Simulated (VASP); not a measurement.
Crystal: GaF.

```xyz
2
Lattice="3.1659 0.0000 0.0000 0.0000 3.1659 0.0000 0.0000 0.0000 3.1659" Properties=species:S:1:pos:R:3 pbc="T T T"
Ga    0.0000    0.0000    0.0000
F     1.5830    1.5830    1.5830
```

Program: VASP 6.6.1. Alike in all runs: task single point; potentials or basis VASP PAW PBE potentials, release 64 (Ga_d, F); no spin polarisation; cell as given; k mesh 4 × 4 × 4; cutoff (eV) 520; smearing fermi-dirac 0.05 eV.

Question: Order these runs on this cell by their band gap on the k mesh, lowest first.
A. level PBE-based screened hybrid with 25 % exact exchange; share of exact exchange 0.25; screening parameter 0.3 1/Å
B. level r2SCAN0; share of exact exchange 0.25
C. level r2SCAN50; share of exact exchange 0.5

Answer: A (0.57 eV), B (1.68 eV), C (2.86 eV).

Caveats: all runs use coarse meshes.

A k mesh can miss the band edges.

Cost: 3 timed runs behind this (inputs of 2 atoms) took 3.5 to 4.1 min of wall time each, on one MPI rank of Intel Xeon Platinum 8488C (Sapphire Rapids). The hosts were shared with other jobs.
